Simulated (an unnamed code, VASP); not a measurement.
**Cu12O5 in VASP and in the unnamed code**

```
Cu O
1.0
     4.29824    0.00000    4.29824
    -4.29824    4.29824    0.00000
    -4.29824   -4.29824    4.29824
Cu O
12 5
Direct
  0.66278 0.83162 0.58217
  0.34355 0.17190 0.91433
  0.95428 0.47771 0.25237
  0.16978 0.33876 0.58243
  0.82941 0.65760 0.91433
  0.52554 0.04830 0.25224
  0.00021 0.99988 0.24722
  0.66800 0.33507 0.52906
  0.33436 0.66737 0.94179
  0.16977 0.83167 0.58223
  0.82938 0.17198 0.91477
  0.52564 0.47764 0.25168
  0.33421 0.66746 0.68210
  0.00077 0.00035 0.99585
  0.00082 0.00084 0.49939
  0.66747 0.33378 0.80358
  0.33473 0.66748 0.19446
```

Change from the starting cell: O vacancy (site a), charge +0, atoms relaxed at the host's cell.

Alike in both runs: functional PBE; k mesh 4 × 4 × 3; occupations gaussian, width 0.02 eV; no spin polarisation.

The unnamed code relaxed the structure, and its values are those at the end. VASP's run is a single point on that final structure, the one shown.

|  | VASP | unnamed code |
| --- | --- | --- |
| version | VASP 6.6.1 | unnamed code |
| potentials or method | VASP PAW PBE potentials, release 64 (Cu, O) | scalar-relativistic, plane waves, PAW |
| plane-wave cutoff (eV) | 520 | 420 |
| valence electrons in the cell | 162 | 258 |

|  | VASP | unnamed code | unnamed code less VASP |
| --- | --- | --- | --- |
| gap on the k mesh at the Fermi level (eV) | 1.02 | 1.01 | -0.009 |
| least direct gap on the mesh (eV) | 1.11 | 1.10 | -0.008 |
| rms of the force components (eV/Å) | 0.018 | 0.008 | -0.0098 |

With one functional, cell and mesh, what is left measures potentials, basis and numerics. VASP's potentials hold 162 valence electrons a cell and the unnamed code's 258, so a difference there can come from the potentials and not from the codes.

Run times:

|  | VASP | unnamed code |
| --- | --- | --- |
| wall time | not given | 232 s |
| run on | 1 core | 2 threads |
| processor | Intel Xeon 6975P-C (Granite Rapids) | Intel Xeon Platinum 8488C (Sapphire Rapids) |
| launch command | `mpirun -np 1 vasp_std > vasp.out` | `dft run input.yaml --threads 2 --pin off --max-ram 5120MiB --backend cpu --events-out ev --progress --plain --runs-dir out` |

Each time is that of a single run on a host shared with other jobs, which can slow it. The unnamed code's time covers its whole relaxation, of 5 steps. The unnamed code was a development build. These times show the scale of the cost.
